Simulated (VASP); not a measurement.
A run of VASP 6.6.1 is set up as follows.

INCAR

```
ALGO = Normal ; EDIFF = 1E-6
ENCUT = 500 ; GGA = PE
GGA_COMPAT = F ; ISIF = 2
ISMEAR = 0 ; LASPH = T
LCHARG = F ; LMAXMIX = 4
LNONCOLLINEAR = T ; LORBIT = 11
LORBMOM = T ; LREAL = F
LSORBIT = T ; LWAVE = F
MAGMOM = 0 0 0 0 0 0 0 0 0 0 0 0 ; NBANDS = 46
NELM = 200 ; PREC = Accurate
SIGMA = 0.05
```

KPOINTS

```
k-points
0
Gamma
  6 6 6
```

Contents of POSCAR:

```
AuI3
1.0
    5.6929682935      0.0000000000      0.0000000000
    0.0000000000      5.6929682935      0.0000000000
    0.0000000000      0.0000000000      5.6929682935
Au I
1 3
Direct
    0.0000000000      0.0000000000      0.0000000000
    0.5000000000      0.0000000000      0.0000000000
    0.0000000000      0.0000000000      0.5000000000
    0.0000000000      0.5000000000      0.0000000000
```

Potentials or basis: VASP PAW PBE potentials, release 64 (Au, I).

Run with:

```console
$ cat potpaw_PBE.64/Au/POTCAR potpaw_PBE.64/I/POTCAR > POTCAR
$ mpirun -np 1 vasp_ncl > vasp.out
```

(1) What does it give for the net moment?

(2) What does it give for the pressure?

Results:

(1) 0.00 μB per cell.

(2) 0.1 GPa.

Run time: the PBE single point with spin-orbit coupling behind this (4 atoms in its input) took 5.9 min (wall time) on one MPI rank of Intel Xeon Platinum 8488C (Sapphire Rapids). The host was shared, so the time is rough.
